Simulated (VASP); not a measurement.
## Cu: single point with PBEsol

Cu, a slab with vacuum:

```xyz
6
Lattice="2.2951 0.0000 0.0000 -1.1476 1.9876 0.0000 0.0000 0.0000 26.5350" Properties=species:S:1:pos:R:3 pbc="T T T"
Cu    0.0000    0.0000    9.9195
Cu    1.1476    0.6625    7.6951
Cu    0.0000    1.3251   12.1511
Cu    0.0000    0.0000   16.6155
Cu    1.1476    0.6625   14.3839
Cu    0.0000    1.3251   18.8399
```

This cell differs from its parent crystal: strain -0.080 along x and y, +0.080 along z.

```
Program                : VASP 6.6.1
Task                   : single point
Functional             : PBEsol
Potentials or basis    : VASP PAW PBE potentials, release 64 (Cu)
Cutoff                 : 520 eV
k mesh                 : 24 × 24 × 2
Occupations            : gaussian, width 0.15 eV
Spin                   : no spin polarisation
Dipole correction      : no
Further INCAR settings : ALGO = Fast; EDIFF = 1e-06; NBANDS = 42
```

```json
{"Largest force": "0.104 eV/Å", "Band gap on the k mesh": "zero (bands 33 and 34 overlap by 6.82 eV)"}
```

Forces in eV/Å, atoms in the order of the input:
```
Cu   0.000  0.000  0.104
Cu   0.000  0.000  0.055
Cu   0.000  0.000 -0.013
Cu   0.000  0.000 -0.104
Cu   0.000  0.000  0.013
Cu   0.000  0.000 -0.055
```

Levels at points of the mesh, in eV from the Fermi level:
| k point | band 31 | band 32 | band 33 | band 34 | band 35 | band 36 |
| --- | --- | --- | --- | --- | --- | --- |
| (0.00, 0.00, 0.00) | -2.01 | -1.80 | -1.80 | -1.80 | -1.80 | -1.75 |
| (0.50, 0.00, 0.00) | -0.42 | 0.40 | 1.14 | 1.49 | 1.69 | 1.75 |
| (0.00, 0.00, 0.50) | -2.01 | -1.80 | -1.80 | -1.80 | -1.80 | -1.75 |
| (0.50, 0.00, 0.50) | -0.42 | 0.40 | 1.14 | 1.49 | 1.69 | 1.75 |

Run time: 19 min on 1 thread of Intel Xeon 8259CL, with other jobs on the host, peak memory 0.54 GiB.

Caveat: the cell differs from its parent crystal (strain -0.080 along x and y, +0.080 along z); there is no dipole correction, which matters where the two faces differ; the PAW data sets were made with another functional, which shifts forces and pressure a little.
